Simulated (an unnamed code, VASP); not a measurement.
# CdI2: VASP beside the unnamed code

INCAR

```
SYSTEM = CdI2
PREC     = Accurate       ! precision mode
ENCUT    = 500            ! plane-wave cutoff, eV
EDIFF    = 1E-6           ! SCF threshold, eV
ISMEAR   = 0              ! smearing method
SIGMA    = 0.05           ! smearing width, eV
LREAL    = .False.        ! projectors in reciprocal space
LASPH    = .True.         ! aspherical terms in the spheres
NELM     = 120            ! most SCF steps
ALGO     = Normal         ! electronic algorithm
ISIF     = 2              ! what is computed and relaxed
LWAVE    = .False.        ! write WAVECAR
LCHARG   = .False.        ! write CHGCAR
GGA      = PS             ! functional
NBANDS   = 35             ! bands
GGA_COMPAT= .False.
```

KPOINTS

```
regular mesh
0
Gamma
  7 7 2
  0 0 0
```

File POSCAR:

```
CdI2
1.0
   -4.2214347067      0.0000000000      0.0000000000
   -2.1107173534     -3.6558696964      0.0000000000
    0.0000000000      0.0000000000     14.4477823597
Cd I
2 4
Direct
    0.0000000000      1.0000000000      0.2413481532
    0.0000000000      1.0000000000      0.7240444595
    0.3333333333      0.3333333333      0.8419583564
    0.3333333333      0.3333333333      0.3592620501
    0.6666666667      0.6666666667      0.1234342563
    0.6666666667      0.6666666667      0.6061305626
```

Input for the unnamed code:

```yaml
crystal:
  lattice:
    - [-4.2214347067, 0.0, 0.0]
    - [-2.1107173534, -3.6558696964, 0.0]
    - [0.0, 0.0, 14.4477823597]
  atoms:
    - { symbol: Cd, position: [0.0, 1.0, 0.2413481532] }
    - { symbol: Cd, position: [0.0, 1.0, 0.7240444595] }
    - { symbol: I, position: [0.3333333333, 0.3333333333, 0.8419583564] }
    - { symbol: I, position: [0.3333333333, 0.3333333333, 0.3592620501] }
    - { symbol: I, position: [0.6666666667, 0.6666666667, 0.1234342563] }
    - { symbol: I, position: [0.6666666667, 0.6666666667, 0.6061305626] }
basis:
  ecutwfc: 420
kpoints:
  mp_grid: { grid: [7, 7, 2] }
hamiltonian:
  xc: pbesol
scf:
  occupations: { method: gaussian, width: 0.05 }
output:
  forces: true
  stress: true
  eigenvalues: true
```

Alike in both runs: task single point; functional PBEsol; k mesh 7 × 7 × 2; occupations gaussian, width 0.05 eV; no spin polarisation.

```csv
,VASP,unnamed code
version,VASP 6.6.1,unnamed code
potentials or method,"VASP PAW PBE potentials, release 64 (Cd, I)","scalar-relativistic, plane waves, PAW"
plane-wave cutoff (eV),500,420
valence electrons in the cell,52,108
```

VASP gave:

```
gap on the k mesh at the Fermi level (eV)                     : 2.40
least direct gap on the mesh (eV)                             : 2.49
pressure (GPa)                                                : 0.1
traceless stress, the component that is largest in VASP (GPa) : -0.05
rms of the force components (eV/Å)                            : 0.017
```

Question: Which values does the unnamed code return?

Answer: gap on the k mesh at the Fermi level (eV): 2.41; least direct gap on the mesh (eV): 2.49; pressure (GPa): -0.1; traceless stress, the component that is largest in VASP (GPa): -0.04; rms of the force components (eV/Å): 0.006.

VASP's potentials were made for PBE, not for PBEsol. Atom by atom the forces differ by 0.013 eV/Å (rms over components). VASP's potentials hold 52 valence electrons a cell and the unnamed code's 108, so a difference there can come from the potentials and not from the codes.

Spin-orbit coupling is off throughout.

Cost of the runs:

- unnamed code: 4.9 s of wall time on 2 threads of an Intel Xeon at 2.8 GHz (Skylake/Cascade Lake), started by `dft run input.yaml --threads 2 --pin off --max-ram 5120MiB --backend cpu --events-out ev --progress --plain --runs-dir out`.

Each run was timed once on a shared host, so it is rough. A run may also have computed things that aren't shown. The unnamed code was a development build.
